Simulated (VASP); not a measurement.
Wanted: the native input for a VASP 6.6.1 run.

```yaml
Task: single point
Functional: r2SCAN
Potentials_or_basis: VASP PAW PBE potentials, release 64 (Mg, Se)
Cutoff: 660 eV
k_mesh: 6 × 6 × 6
Occupations: gaussian, width 0.01 eV
Spin: no spin polarisation
Dipole_correction: no
Further_INCAR_settings: ALGO = Normal; EDIFF = 1e-06; NBANDS = 11
```

MgSe (scan):

```
Mg Se
1.0
     0.00000    2.94429    2.94429
     2.94429    0.00000    2.94429
     2.94429    2.94429    0.00000
Mg Se
1 1
Direct
  0.00000 0.00000 0.00000
  0.25000 0.25000 0.25000
```

The input as run:

POSCAR

```
MgSe
1.0
    0.0000000000      2.9442872025      2.9442872025
    2.9442872025      0.0000000000      2.9442872025
    2.9442872025      2.9442872025      0.0000000000
Mg Se
1 1
Direct
    0.0000000000      0.0000000000      0.0000000000
    0.2500000000      0.2500000000      0.2500000000
```

INCAR.step1

```
SYSTEM = MgSe
  ALGO = Normal
  EDIFF = 1E-5
  ENCUT = 660
  GGA = PE
  GGA_COMPAT = .False.
  ISMEAR = 0
  LASPH = .True.
  LCHARG = .False.
  LREAL = .False.
  LWAVE = .True.
  NBANDS = 11
  NELM = 120
  PREC = Accurate
  SIGMA = 0.01
```

INCAR.step2

```
SYSTEM = MgSe
  ALGO = Normal
  EDIFF = 1E-6
  ENCUT = 660
  GGA_COMPAT = .False.
  ISIF = 2
  ISMEAR = 0
  ISTART = 1
  LASPH = .True.
  LCHARG = .False.
  LMIXTAU = .True.
  LREAL = .False.
  LWAVE = .False.
  METAGGA = R2SCAN
  NBANDS = 11
  NELM = 120
  PREC = Accurate
  SIGMA = 0.01
```

KPOINTS

```
k-points
0
Gamma
  6 6 6
  0 0 0
```

Potentials or basis: VASP PAW PBE potentials, release 64 (Mg, Se).

Launch:

```bash
$ cat potpaw_PBE.64/Mg/POTCAR potpaw_PBE.64/Se/POTCAR > POTCAR
$ cp INCAR.step1 INCAR
$ mpirun -np 1 vasp_std > vasp.out
$ cp INCAR.step2 INCAR
$ mpirun -np 1 vasp_std > vasp.out
```

It gave:

* Pressure: 1.4 GPa
* Band gap on the k mesh: 3.46 eV, direct

Caveat: the PAW data sets were made with another functional, which shifts forces and pressure a little.

Wall time 120 s on 1 thread of AMD EPYC 7R13, on a shared host, peak memory 0.19 GiB.
